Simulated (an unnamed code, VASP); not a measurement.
## Two plane-wave programs on VTeSe

```
V Te Se
1.0
     4.13119    0.00000    0.00000
    -2.06560    3.57772    0.00000
     0.00000    0.00000    5.24110
V Te Se
1 1 1
Direct
  0.00000 0.00000 0.50000
  0.00000 0.00000 0.00000
  0.33333 0.66667 0.50000
```

Alike in both runs: functional PBE; k mesh 12 × 12 × 10; occupations gaussian, width 0.1 eV; collinear spin.

The unnamed code relaxed the structure, and its values are those at the end. VASP's run is a single point on that final structure, the one shown.

```csv
,VASP,unnamed code
version,VASP 6.6.1,unnamed code
potentials or method,"VASP PAW PBE potentials, release 64 (V_sv, Te, Se)","scalar-relativistic, plane waves, PAW"
plane-wave cutoff (eV),520,420
valence electrons in the cell,25,45
```

The unnamed code gave:

| Item | Value |
| --- | --- |
| gap on the k mesh at the Fermi level (eV) | none |
| pressure (GPa) | 0.0 |
| net moment per atom (μB) | 0.00 |

Problem. What did VASP give for the same quantities?

Solution. gap on the k mesh at the Fermi level (eV): none; pressure (GPa): 0.1; net moment per atom (μB): 0.00.

A gap of «none» marks a metal or a gap that the smearing closes. VASP's potentials hold 25 valence electrons a cell and the unnamed code's 45, so a difference there can come from the potentials and not from the codes. The unnamed code's warnings: seeded moment not kept.

Neither program's run includes spin-orbit coupling.

How long it took:

- unnamed code: 12 min of wall time on 1 thread of an Arm Neoverse V1, started by `dft run input.yaml --threads 1 --pin off --max-ram 2560MiB --backend cpu --events-out ev --progress --plain --runs-dir out`.

Each time is that of a single run on a shared host, so it is rough. The unnamed code's time covers its whole relaxation, of 6 steps. The unnamed code was a development build. These times show the scale of the cost.
